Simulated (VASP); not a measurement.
A run of VASP 6.6.1 is set up as follows.

The input INCAR:

```
ALGO = Normal
EDIFF = 1E-6
ENCUT = 600
GGA = CA
GGA_COMPAT = False
ISIF = 2
ISMEAR = -1
LASPH = True
LCHARG = True
LELF = True
LREAL = False
LVHAR = True
LWAVE = False
NBANDS = 31
NELM = 120
PREC = Accurate
SIGMA = 0.02
```

KPOINTS

```
k-points
0
Gamma
  4 4 4
```

The input POSCAR:

```
Sn3C
1.0
    1.9889269009      1.1483074816      7.2261631390
   -1.9889269009      1.1483074816      7.2261631390
    0.0000000000     -2.2966149632      7.2261631390
C Sn
1 3
Direct
    0.9993786088     -0.0006213912     -0.0006213912
    0.4934145481      0.4934145481      0.4934145481
    0.3594778857      0.3594778857      0.3594778857
    0.8977289575      0.8977289575      0.8977289575
```

Potentials or basis: VASP PAW LDA potentials, release 64 (C, Sn_d).

Run with:

```sh
$ cat potpaw_LDA.64/C/POTCAR potpaw_LDA.64/Sn_d/POTCAR > POTCAR
$ mpirun -np 1 vasp_std > vasp.out
```

Q: Predict the pressure.

A: -2.5 GPa.

Q: Predict the largest force.

A: 0.406 eV/Å.

Forces in eV/Å, atoms in the order of the input:
```
C    0.000  0.000 -0.113
Sn   0.000  0.000 -0.228
Sn   0.000  0.000 -0.065
Sn   0.000  0.000  0.406
```

Caveat: the k points lie up to 0.46 Å⁻¹ apart, too coarse for converged energies and pressures of a metal.

Cost: the LDA single point behind this (4 atoms in its input) took 3.5 min of wall time on one MPI rank of Intel Xeon 8259CL. The host was shared with other jobs, which can slow a run.
